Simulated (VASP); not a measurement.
# Bi3S2 in VASP: further runs

The runs below take Bi3S2 through single point, relaxation of cell and atoms, with PBE.

Program: VASP 6.6.1. These are calculated values, not measurements. Logs are shortened: lines on timing, memory, paths and dates and some standing lists are left out, and cuts for length are marked.

## Step 1: The cell of the first run

It takes space group R-3c (No. 167, trigonal). Conventional cell: a = 8.899 Å, b = 8.899 Å, c = 13.661 Å, α = 90.00°, β = 90.00°, γ = 120.00°. Within 3.6 Å of Bi (site symmetry 2) lie 2 S at 2.76 Å and 4 Bi at 3.43 Å. Within 3.4 Å of S (site symmetry 3) lie 1 S at 2.55 Å and 3 Bi at 2.76 Å.

## Step 2: Single point, PBE

The input, INCAR:

```
SYSTEM = Bi3S2
ALGO = Normal
EDIFF = 1E-7
ENCUT = 520
GGA = PE
ISIF = 2
ISMEAR = 0
LASPH = .TRUE.
LCHARG = .TRUE.
LELF = .TRUE.
LREAL = .FALSE.
LVHAR = .TRUE.
LWAVE = .FALSE.
NBANDS = 68
NELM = 60
PREC = Accurate
SIGMA = 0.1
```

The input, KPOINTS:

```
k-points
0
G
  3 3 3
  0 0 0
```

The input, POSCAR:

```
Bi3S2
1.0
    4.4495773546      2.5689646835      4.5536804017
   -4.4495773546      2.5689646835      4.5536804017
    0.0000000000     -5.1379293670      4.5536804017
Bi S
6 4
Direct
    0.2505650655      0.2494349345      0.7500000000
    0.7500000000      0.2505650655      0.2494349345
    0.2494349345      0.7500000000      0.2505650655
    0.7494349345      0.7505650655      0.2500000000
    0.2500000000      0.7494349345      0.7505650655
    0.7505650655      0.2500000000      0.7494349345
    0.8434800072      0.8434800072      0.8434800072
    0.6565199928      0.6565199928      0.6565199928
    0.1565199928      0.1565199928      0.1565199928
    0.3434800072      0.3434800072      0.3434800072
```

Potentials or basis: VASP PAW PBE potentials, release 64 (Bi_d, S).

Run with:

```bash
$ cat potpaw_PBE.64/Bi_d/POTCAR potpaw_PBE.64/S/POTCAR > POTCAR
$ mpirun -np 1 vasp_std > vasp.out
```

OUTCAR:

```text
SYSTEM = Bi3S2
   EDIFF = 1E-7
   ENCUT = 520
   GGA = PE
   ISIF = 2
   ISMEAR = 0
   LASPH = .TRUE.
   LREAL = .FALSE.
   NELM = 60
   PREC = Accurate

 ion  position               nearest neighbor table
   1  0.251  0.249  0.750-   9 2.76  10 2.76   5 3.43   6 3.43   5 3.43   6 3.43
   2  0.750  0.251  0.249-   9 2.76  10 2.76   4 3.43   4 3.43   6 3.43   6 3.43
   3  0.249  0.750  0.251-  10 2.76   9 2.76   4 3.43   4 3.43   5 3.43   5 3.43
   4  0.749  0.751  0.250-   7 2.76   8 2.76   3 3.43   2 3.43   2 3.43   3 3.43
   5  0.250  0.749  0.751-   7 2.76   8 2.76   1 3.43   1 3.43   3 3.43   3 3.43
   6  0.751  0.250  0.749-   8 2.76   7 2.76   1 3.43   1 3.43   2 3.43   2 3.43
   7  0.843  0.843  0.843-   8 2.55   5 2.76   6 2.76   4 2.76
   8  0.657  0.657  0.657-   7 2.55   6 2.76   5 2.76   4 2.76
   9  0.157  0.157  0.157-  10 2.55   2 2.76   3 2.76   1 2.76
  10  0.343  0.343  0.343-   9 2.55   3 2.76   2 2.76   1 2.76

  LATTYP: Found a trigonal (rhomboedric) cell.
 ALAT       =     6.8654441503
 COS(alpha) =     0.1599014385

  Lattice vectors:

 A1 = (   4.4495773546,   2.5689646835,   4.5536804017)
 A2 = (  -4.4495773546,   2.5689646835,   4.5536804017)
 A3 = (   0.0000000000,  -5.1379293670,   4.5536804017)

Analysis of symmetry for initial positions (statically):
=====================================================================
 Subroutine PRICEL returns:
 Original cell was already a primitive cell.

 Routine SETGRP: Setting up the symmetry group for a
 trigonal (rhombohedral) supercell.

 Subroutine GETGRP returns: Found 12 space group operations
 (whereof  6 operations were pure point group operations)
 out of a pool of 12 trial point group operations.

The static configuration has the point symmetry S_6 .
 The point group associated with its full space group is D_3d.

Analysis of symmetry for dynamics (positions and initial velocities):
=====================================================================
 Subroutine PRICEL returns:
 Original cell was already a primitive cell.

 Routine SETGRP: Setting up the symmetry group for a
 trigonal (rhombohedral) supercell.

 Subroutine GETGRP returns: Found 12 space group operations
 (whereof  6 operations were pure point group operations)
 out of a pool of 12 trial point group operations.

The dynamic configuration has the point symmetry S_6 .
 The point group associated with its full space group is D_3d.

 Subroutine INISYM returns: Found 12 space group operations
 (whereof  6 operations are pure point group operations),
 and found     1 'primitive' translations

----------------------------------------------------------------------------------------

                                     Primitive cell

  volume of cell :     312.3135

  direct lattice vectors                    reciprocal lattice vectors
     4.449577355  2.568964683  4.553680402     0.112370223  0.064876979  0.073200863
    -4.449577355  2.568964683  4.553680402    -0.112370223  0.064876979  0.073200863
     0.000000000 -5.137929367  4.553680402     0.000000000 -0.129753957  0.073200863

  length of vectors
     6.865444150  6.865444150  6.865444150     0.148978038  0.148978038  0.148978038

  position of ions in fractional coordinates (direct lattice)
     0.250565065  0.249434935  0.750000000
     0.750000000  0.250565065  0.249434935
     0.249434935  0.750000000  0.250565065
     0.749434935  0.750565065  0.250000000
     0.250000000  0.749434935  0.750565065
     0.750565065  0.250000000  0.749434935
     0.843480007  0.843480007  0.843480007
     0.656519993  0.656519993  0.656519993
     0.156519993  0.156519993  0.156519993
     0.343480007  0.343480007  0.343480007

  ion indices of the primitive-cell ions
   primitive index   ion index
                 1           1
                 2           2
                 3           3
                 4           4
                 5           5
                 6           6
                 7           7
                 8           8
                 9           9
                10          10

----------------------------------------------------------------------------------------

 KPOINTS: k-points

Automatic generation of k-mesh.
 Grid dimensions read from file:
 generate k-points for:    3    3    3

 Generating k-lattice:

  Cartesian coordinates                     Fractional coordinates (reciprocal lattice)
     0.037456741  0.021625660  0.024400288     0.333333333  0.000000000 -0.000000000
    -0.037456741  0.021625660  0.024400288     0.000000000  0.333333333 -0.000000000
     0.000000000 -0.043251319  0.024400288    -0.000000000 -0.000000000  0.333333333

  Length of vectors
     0.049659346  0.049659346  0.049659346

  Shift w.r.t. Gamma in fractional coordinates (k-lattice)
     0.000000000  0.000000000  0.000000000

 Subroutine IBZKPT returns following result:
 ===========================================

 Found      6 irreducible k-points:

 Following reciprocal coordinates:
            Coordinates               Weight
  0.000000  0.000000  0.000000      1.000000
  0.333333  0.000000  0.000000      6.000000
  0.333333  0.333333  0.000000      6.000000
 -0.333333  0.333333  0.000000      6.000000
  0.333333  0.333333  0.333333      2.000000
 -0.333333  0.333333  0.333333      6.000000
   k-points           NKPTS =      6   k-points in BZ     NKDIM =      6   number of bands    NBANDS=     68
   number of dos      NEDOS =    301   number of ions     NIONS =     10
   total plane-waves  NPLWV = 157464
   dimension x,y,z NGX =    54 NGY =   54 NGZ =   54
   dimension x,y,z NGXF=   108 NGYF=  108 NGZF=  108
   ions per type =               6   4
   NGX,Y,Z   is equivalent  to a cutoff of  13.08, 13.08, 13.08 a.u.
   NGXF,Y,Z  is equivalent  to a cutoff of  26.15, 26.15, 26.15 a.u.
 SYSTEM =  Bi3S2
   PREC   = accura    normal or accurate (medium, high low for compatibility)
   ISTART =      0    job   : 0-new  1-cont  2-samecut
   ICHARG =      2    charge: 1-file 2-atom 10-const
   ISPIN  =      1    spin polarized calculation?
   LNONCOLLINEAR =      F non collinear calculations
   LSORBIT =      F    spin-orbit coupling
   LASPH  =      T    aspherical Exc in radial PAW
   ENCUT  =  520.0 eV  38.22 Ry    6.18 a.u.  12.77 12.77 12.77*2*pi/ulx,y,z
   NELM   =     60;   NELMIN=  2; NELMDL= -5     # of ELM steps
   EDIFF  = 0.1E-06   stopping-criterion for ELM
   LREAL  =      F    real-space projection
   EDIFFG = 0.1E-05   stopping-criterion for IOM
   NSW    =      0    number of steps for IOM
   IBRION =     -1    ionic relax: 0-MD 1-quasi-New 2-CG
   NFREE  =      0    steps in history (QN), initial steepest desc. (CG)
   ISIF   =      2    stress and relaxation
   ISYM   =      2    0-nonsym 1-usesym 2-fastsym
   POTIM  = 0.5000    time-step for ionic-motion
   TEBEG  =    0.0;   TEEND  =   0.0 temperature during run
   PSTRESS=    0.0 pullay stress
   NELECT =     114.0000    total number of electrons
   NUPDOWN=      -1.0000    fix difference up-down
   EMIN   =  10.00;   EMAX   =-10.00  energy-range for DOS
   EFERMI =   0.00;   METHOD = LEGACY
   ISMEAR =     0;   SIGMA  =   0.10  broadening in eV -4-tet -1-fermi 0-gaus
   EFERMI_NEDOS =   21; number of points for ismear=-14 and -15
   IALGO  =     38    algorithm
   IMIX   =      4    mixing-type and parameters
     AMIX     =   0.40;   BMIX     =  1.00
     AMIX_MAG =   1.60;   BMIX_MAG =  1.00
  volume/ion in A,a.u.               =      31.23       210.76
  Fermi-wavevector in a.u.,A,eV,Ry     =   1.169983  2.210947 18.624474  1.368860
  Thomas-Fermi vector in A             =   2.306448
   LORBIT       =      0    0 simple, 1 ext, 2 COOP (PROOUT), +10 PAW based schemes
   GGA     = PE    functional components
   LHFCALC =     F    Hartree Fock is set to
   AEXX    =    0.0000 exact exchange contribution
   IVDW    =     0    specifies the selected vdW correction
   LEPSILON=     F    determine dielectric tensor
   LRPA    =     F    only Hartree local field effects (RPA)
 non-spin polarized calculation
 Gauss-broadening in eV      SIGMA  =   0.10
  energy-cutoff  :      520.00
  volume of cell :      312.31
 maximum number of plane-waves:      8447
 NGX is ok and might be reduce to    54

 number of electron     114.0000008 magnetization

 Free energy of the ion-electron system (eV)
  ---------------------------------------------------
  ext. energy  EPLUGINS =         0.00000000
  ---------------------------------------------------
  free energy    TOTEN  =       -39.90469596 eV

  energy without entropy =      -39.89460034  energy(sigma->0) =      -39.89964815

 E-fermi :   5.4439     XC(G=0):  -9.1707

 val. band max:        5.3376830461   @ k =  -0.3333   0.3333   0.3333
 cond. band min:       5.5533046432   @ k =   0.3333   0.3333   0.3333
 fundamental gap:      0.2156215971
 Fermi energy:         5.4438873329

 k-point     1 :       0.0000    0.0000    0.0000
  band No.  band energies     occupation
      1     -17.7236      2.00000
      2     -17.7187      2.00000
      3     -17.7187      2.00000
      4     -17.7180      2.00000
      5     -17.7079      2.00000
      6     -17.7079      2.00000
[... 60 lines left out ...]
     67       9.2444      0.00000
     68       9.3394      0.00000

 k-point     2 :       0.3333    0.0000    0.0000
  band No.  band energies     occupation
      1     -17.7186      2.00000
      2     -17.7168      2.00000
      3     -17.7145      2.00000
      4     -17.7112      2.00000
      5     -17.6879      2.00000
      6     -17.6758      2.00000
[... 60 lines left out ...]
     67       9.1014      0.00000
     68       9.2864      0.00000

 k-point     3 :       0.3333    0.3333    0.0000
  band No.  band energies     occupation
      1     -17.7203      2.00000
      2     -17.7103      2.00000
      3     -17.6899      2.00000
      4     -17.6862      2.00000
      5     -17.6771      2.00000
      6     -17.6683      2.00000
[... 60 lines left out ...]
     67       8.7122      0.00000
     68       8.9592      0.00000

 k-point     4 :      -0.3333    0.3333    0.0000
  band No.  band energies     occupation
      1     -17.7173      2.00000
      2     -17.7126      2.00000
      3     -17.6889      2.00000
      4     -17.6843      2.00000
      5     -17.6834      2.00000
      6     -17.6711      2.00000
[... 60 lines left out ...]
     67       8.9115      0.00000
     68       8.9774      0.00000

 k-point     5 :       0.3333    0.3333    0.3333
  band No.  band energies     occupation
      1     -17.7033      2.00000
      2     -17.6815      2.00000
      3     -17.6815      2.00000
      4     -17.6766      2.00000
      5     -17.6766      2.00000
      6     -17.6695      2.00000
[... 60 lines left out ...]
     67       8.8453      0.00000
     68       8.8463      0.00000

 k-point     6 :      -0.3333    0.3333    0.3333
  band No.  band energies     occupation
      1     -17.6952      2.00000
      2     -17.6927      2.00000
      3     -17.6833      2.00000
      4     -17.6817      2.00000
      5     -17.6751      2.00000
      6     -17.6606      2.00000
[... 60 lines left out ...]
     67       8.8134      0.00000
     68       8.9314      0.00000

------------------------ aborting loop because EDIFF is reached ----------------------------------------

  FORCE on cell =-STRESS in cart. coord.  units (eV):
  Direction    XX          YY          ZZ          XY          YZ          ZX
  --------------------------------------------------------------------------------------
  -------------------------------------------------------------------------------------
  Total       -0.3111751     -0.3111751     -0.1161518      0.0000000     -0.0000000      0.0000000
  in kB       -1.5963374     -1.5963374     -0.5958622      0.0000000     -0.0000000      0.0000000
  external PRESSURE =      -1.2628457 kB  Pullay stress =       0.0000000 kB

 VOLUME and BASIS-vectors are now :
 -----------------------------------------------------------------------------
  energy-cutoff  :      520.00
  volume of cell :      312.31
      direct lattice vectors                 reciprocal lattice vectors
     4.449577355  2.568964683  4.553680402     0.112370223  0.064876979  0.073200863
    -4.449577355  2.568964683  4.553680402    -0.112370223  0.064876979  0.073200863
     0.000000000 -5.137929367  4.553680402     0.000000000 -0.129753957  0.073200863

 POSITION                                       TOTAL-FORCE (eV/Angst)
 -----------------------------------------------------------------------------------
      0.00503     -2.56896      5.69210        -0.002423      0.000000     -0.000000
      2.22227      1.28884      5.69210         0.001212     -0.002099     -0.000000
     -2.22730      1.28013      5.69210         0.001212      0.002099     -0.000000
     -0.00503      2.56896      7.96894         0.002423      0.000000     -0.000000
     -2.22227     -1.28884      7.96894        -0.001212      0.002099     -0.000000
      2.22730     -1.28013      7.96894        -0.001212     -0.002099     -0.000000
      0.00000      0.00000     11.52282         0.000000      0.000000     -0.026097
      0.00000      0.00000      8.96875         0.000000     -0.000000      0.026097
      0.00000      0.00000      2.13823         0.000000      0.000000      0.026097
      0.00000      0.00000      4.69229         0.000000     -0.000000     -0.026097
 -----------------------------------------------------------------------------------
    total drift:                               -0.000000     -0.000000      0.000000

  FREE ENERGIE OF THE ION-ELECTRON SYSTEM (eV)
  ---------------------------------------------------
  free  energy   TOTEN  =       -39.9046959574 eV

  energy  without entropy=      -39.8946003426  energy(sigma->0) =      -39.89964815
```

Wall time 1.7 min (1 thread of Intel Xeon 6975P-C (Granite Rapids), shared host); peak memory 0.42 GiB.

What came out:

| Item | Value |
| --- | --- |
| Free energy | -39.9047 eV |
| Pressure | -0.1 GPa |
| Largest force | 0.026 eV/Å |
| Band gap on the k mesh | 0.22 eV |

Forces in eV/Å, atoms in the order of the input:
```
Bi  -0.002  0.000  0.000
Bi   0.001 -0.002  0.000
Bi   0.001  0.002  0.000
Bi   0.002  0.000  0.000
Bi  -0.001  0.002  0.000
Bi  -0.001 -0.002  0.000
S    0.000  0.000 -0.026
S    0.000  0.000  0.026
S    0.000  0.000  0.026
S    0.000  0.000 -0.026
```

Stress tensor (GPa, compression positive):
```
-0.16  0.00  0.00
 0.00 -0.16  0.00
 0.00  0.00 -0.06
```

Caveat: spin-orbit coupling is left out, which moves the levels of the heavy elements. A k mesh can miss the band edges.

[end of part 1 of 2]

The gap in the log of VASP goes by the Fermi energy; the results here count the filled bands.